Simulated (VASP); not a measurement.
Write the native input for VASP 6.6.1 that does the following.

```yaml
Task: single point
Functional: LDA
Potentials_or_basis: VASP PAW LDA potentials, release 64 (Ga_d, N)
Cutoff: 600 eV
k_mesh: 10 × 10 × 10
Occupations: gaussian, width 0.01 eV
Spin: no spin polarisation
Dipole_correction: no
Further_INCAR_settings: ALGO = Normal; EDIFF = 1e-06; NBANDS = 16
```

The structure of GaN lies in POSCAR:

```
GaN
1.0
    0.0000000000      2.1723378685      2.1723378685
    2.1723378685      0.0000000000      2.1723378685
    2.1723378685      2.1723378685      0.0000000000
Ga N
1 1
Direct
    0.0000000000      0.0000000000      0.0000000000
    0.7500000000      0.7500000000      0.7500000000
```

These files were run (other wordings do the same):

INCAR

```
PREC = Accurate
ENCUT = 600
EDIFF = 1E-6
ISMEAR = 0
SIGMA = 0.01
LREAL = False
LASPH = True
NELM = 120
ALGO = Normal
ISIF = 2
LWAVE = False
LCHARG = True
LELF = True
LVHAR = True
NBANDS = 16
GGA_COMPAT = False
```

KPOINTS

```
regular mesh
0
Gamma
  10 10 10
```

Potentials or basis: VASP PAW LDA potentials, release 64 (Ga_d, N).

The run is started by

```console
$ cat potpaw_LDA.64/Ga_d/POTCAR potpaw_LDA.64/N/POTCAR > POTCAR
$ mpirun -np 1 vasp_std > vasp.out
```

Results of the run:

The pressure is 19.3 GPa and the band gap on the k mesh is 2.46 eV.

Caveat: the cell stands under pressure.

Run time: 20 s on 1 thread of Intel(R) Xeon(R) Processor (Emerald Rapids), with other jobs on the host, peak memory 0.15 GiB.
